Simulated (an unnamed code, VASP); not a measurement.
# Two plane-wave programs on Al

```xyz
4
Lattice="2.7770 0.0000 0.0000 -1.3885 2.4049 0.0000 0.0000 0.0000 9.2410" Properties=species:S:1:pos:R:3 pbc="T T T"
Al   -0.2396    0.0000    0.0000
Al    0.0000    1.6033    2.3103
Al    0.2396    0.0000    4.6205
Al    1.3885    0.8016    6.9308
```

Change from the starting cell: mode 4 frozen in at -0.243 Å, equal normal strain along x and y -0.0133.

Alike in both runs: task single point; functional PBE; dispersion D3(BJ); k mesh 18 × 18 × 4; occupations gaussian, width 0.15 eV; no spin polarisation.

|  | VASP | unnamed code |
| --- | --- | --- |
| version | VASP 6.6.1 | unnamed code |
| potentials or method | VASP PAW PBE potentials, release 64 (Al) | scalar-relativistic, plane waves, PAW |
| plane-wave cutoff (eV) | 520 | 420 |
| valence electrons in the cell | 12 | 12 |

|  | VASP | unnamed code | unnamed code less VASP |
| --- | --- | --- | --- |
| gap on the k mesh at the Fermi level (eV) | none | none | - |
| pressure (GPa) | 3.0 | 3.0 | 0.00 |
| traceless stress, the component that is largest in VASP (GPa) | -0.11 | -0.11 | -0.001 |
| rms of the force components (eV/Å) | 0.093 | 0.094 | +0.0002 |

Atom by atom the forces differ by 0.000 eV/Å (rms over components). A gap of «none» marks a metal or a gap that the smearing closes.

Cost of the runs:

|  | VASP | unnamed code |
| --- | --- | --- |
| wall time | not given | 15 s |
| run on | 1 core | 2 threads |
| processor | Intel Xeon Platinum 8259CL (Skylake/Cascade Lake) | Arm Neoverse N1 |
| launch command | `mpirun -np 1 vasp_std > vasp.out` | `dft run input.yaml --threads 2 --pin off --max-ram 4096MiB --backend cpu --events-out ev --progress --plain --runs-dir out` |

Each time is that of a single run on a shared host, so it is rough. A run may also have computed things that aren't shown. The unnamed code was a development build. These times show the scale of the cost.
